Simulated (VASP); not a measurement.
Wanted: the native input for a VASP 6.6.1 run.

| Item | Value |
| --- | --- |
| Task | single point |
| Functional | PBE |
| Potentials or basis | VASP PAW PBE potentials, release 64 (Li_sv, W_sv) |
| Cutoff | 1000 eV |
| k mesh | 12 × 12 × 6 |
| Occupations | gaussian, width 0.1 eV |
| Spin | no spin polarisation |
| Dipole correction | no |
| Second try | not_converged |
| Further INCAR settings | ALGO = All; EDIFF = 1e-06; NBANDS = 29 |

The structure of Li2W lies in POSCAR:

```
Li2W
1.0
    3.3508567981      0.0000000000      0.0000000000
    0.0000000000      3.3508567981      0.0000000000
    0.0000000000      0.0000000000      8.5002600845
Li W
4 2
Direct
    0.0000000000      0.0000000000      0.0000000000
    0.5000000000      0.5000000000      0.0000000000
    0.0000000000      0.5000000000      0.2471179147
    0.5000000000      0.0000000000      0.7528820853
    0.0000000000      0.5000000000      0.5678429572
    0.5000000000      0.0000000000      0.4321570428
```

The input as run:

INCAR

```
SYSTEM = Li2W
PREC = Accurate ; ENCUT = 1000
EDIFF = 1E-6 ; ISMEAR = 0
SIGMA = 0.1 ; LREAL = .FALSE.
LASPH = .TRUE. ; NELM = 300
ALGO = All ; ISIF = 2
LWAVE = .FALSE. ; LCHARG = .FALSE.
GGA = PE ; NBANDS = 29
GGA_COMPAT = .FALSE. ; ISEARCH = 1
KPAR = 4
```

KPOINTS

```
Automatic mesh
0
G
  12 12 6
  0 0 0
```

Potentials or basis: VASP PAW PBE potentials, release 64 (Li_sv, W_sv).

Launch:

```console
$ cat potpaw_PBE.64/Li_sv/POTCAR potpaw_PBE.64/W_sv/POTCAR > POTCAR
$ mpirun -np 4 vasp_std > vasp.out
```

It gave:

| Item | Value |
| --- | --- |
| Pressure | 0.1 GPa |
| Largest force | 0.035 eV/Å |
| Band gap on the k mesh | zero (bands 20 and 21 overlap by 0.43 eV) |

Caveat: spin-orbit coupling is left out, which moves the levels of the heavy elements.

Run time: 4.9 min on 4 MPI ranks on Intel(R) Xeon(R) Platinum 8259CL CPU @ 2.50GHz (Skylake/Cascade Lake), on a shared host, peak memory 1.5 GiB a rank.
